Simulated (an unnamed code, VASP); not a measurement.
# One calculation of La, two programs

```
La
1.0
     3.77000    0.00000    0.00000
    -1.88500    3.26492    0.00000
     0.00000    0.00000   12.15900
La
4
Direct
  0.66667 0.33333 0.25000
  0.33333 0.66667 0.75000
  0.00000 0.00000 0.50000
  0.00000 0.00000 0.00000
```

Alike in both runs: task relaxation of cell and atoms; functional RPBE; k mesh 8 × 8 × 3; occupations fermi-dirac, width 0.05 eV; no spin polarisation.

|  | VASP | unnamed code |
| --- | --- | --- |
| version | VASP 6.6.1 | unnamed code |
| potentials or method | VASP PAW PBE potentials, release 64 (La) | unnamed-code PAW |
| plane-wave cutoff (eV) | 600 | 420 |
| valence electrons in the cell | 44 | 44 |

VASP gave:

```
gap on the k mesh at the Fermi level, each at its own relaxed structure (eV)  : none
relaxed volume (Å³/atom)                                                      : 39.14
relaxed length of the cell vector where the two differ most in proportion (Å) : 3.828
```

Question: Which values does the unnamed code return?

Answer: gap on the k mesh at the Fermi level, each at its own relaxed structure (eV): none; relaxed volume (Å³/atom): 39.06; relaxed length of the cell vector where the two differ most in proportion (Å): 3.825.

VASP's potentials were made for PBE, not for RPBE. A gap of «none» marks a metal or a gap that the smearing closes.

Spin-orbit coupling is off throughout. Noted on the unnamed code's run: the plane-wave basis is chosen anew once the cell has moved, so the energies of steps on either side of that aren't comparable.

How long it took:

- unnamed code: 15 s of wall time on 2 threads of an Arm Neoverse V2, started by `dft run input.yaml --threads 2 --pin off --max-ram 5632MiB --backend cpu --events-out ev --progress --plain --runs-dir out`.

Each run was timed once on a host shared with other jobs, which can slow it. The unnamed code's time covers its whole relaxation, of 4 steps. The unnamed code was a development build. These times show the scale of the cost.
